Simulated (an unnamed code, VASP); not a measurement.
**KCl: VASP beside the unnamed code**

File INCAR:

```
SYSTEM = KCl
ALGO     = Normal         ! electronic algorithm
EDIFF    = 1E-7           ! SCF threshold, eV
EDIFFG   = -0.002         ! ionic threshold
ENCUT    = 500            ! plane-wave cutoff, eV
GGA_COMPAT= .False.      
IBRION   = 2              ! ionic algorithm
ISIF     = 3              ! what is computed and relaxed
ISMEAR   = 0              ! smearing method
LASPH    = .True.         ! aspherical terms in the spheres
LCHARG   = .False.        ! write CHGCAR
LREAL    = .False.        ! projectors in reciprocal space
LWAVE    = .False.        ! write WAVECAR
NELM     = 120            ! most SCF steps
NELMIN   = 4            
NSW      = 100            ! ionic steps
PREC     = Accurate       ! precision mode
SIGMA    = 0.02           ! smearing width, eV
```

File KPOINTS:

```
k-points
0
Gamma
  6 6 6
  0 0 0
```

File POSCAR:

```
KCl
1.0
    0.0000000000      3.1341000000      3.1341000000
    3.1341000000      0.0000000000      3.1341000000
    3.1341000000      3.1341000000      0.0000000000
K Cl
1 1
Direct
    0.0000000000      0.0000000000      0.0000000000
    0.5000000000      0.5000000000      0.5000000000
```

Input for the unnamed code:

```yaml
crystal:
  lattice:
    - [0.0, 3.1341, 3.1341]
    - [3.1341, 0.0, 3.1341]
    - [3.1341, 3.1341, 0.0]
  atoms:
    - { symbol: K, position: [0.0, 0.0, 0.0] }
    - { symbol: Cl, position: [0.5, 0.5, 0.5] }
basis:
  ecutwfc: 420
kpoints:
  mp_grid: { grid: [6, 6, 6] }
hamiltonian:
  xc: lda
  pseudopotentials: { kind: paw, paw: { folder: soft_1 } }
scf:
  occupations: { method: gaussian, width: 0.02 }
output:
  forces: true
  stress: true
  eigenvalues: true
  write_density: true
  write_potential: true
  elf: true
  volumetric_format: npy
relax:
  adjacent_minimum: "off"
  f_tol: 0.002
  max_steps: 80
  cell: { stress_tol: 0.02 }
```

Alike in both runs: task relaxation of cell and atoms; functional LDA; k mesh 6 × 6 × 6; occupations gaussian, width 0.02 eV; no spin polarisation.

```csv
,VASP,unnamed code
version,VASP 6.6.1,unnamed code
potentials or method,"VASP PAW LDA potentials, release 64 (K_sv, Cl)","scalar-relativistic, plane waves, PAW"
plane-wave cutoff (eV),500,420
valence electrons in the cell,16,16
```

```tsv
	VASP	unnamed code	unnamed code less VASP
gap on the k mesh at the Fermi level, each at its own relaxed structure (eV)	5.10	5.11	+0.008
relaxed volume (Å³/atom)	28.15	28.07	-0.080
relaxed length of the cell vector where the two differ most in proportion (Å)	4.302	4.298	-0.0041
```

The unnamed code warns that its potentials were made for another functional, while VASP's fit it. LDA's correlation is that of Perdew and Zunger in VASP and of Perdew and Wang (1992) in the unnamed code.

How long it took:

|  | VASP | unnamed code |
| --- | --- | --- |
| wall time | not given | 3.3 s |
| run on | 1 core | 2 threads |
| processor | AMD EPYC 7R13 | Intel Xeon Platinum 8488C (Sapphire Rapids) |
| launch command | `mpirun -np 1 vasp_std > vasp.out` | `dft run input.yaml --threads 2 --pin off --max-ram 5120MiB --backend cpu --events-out ev --progress --plain --runs-dir out` |

Each time is that of a single run on a host shared with other jobs, which can slow it. The unnamed code's time covers its whole relaxation, of 5 steps. The unnamed code was a development build.
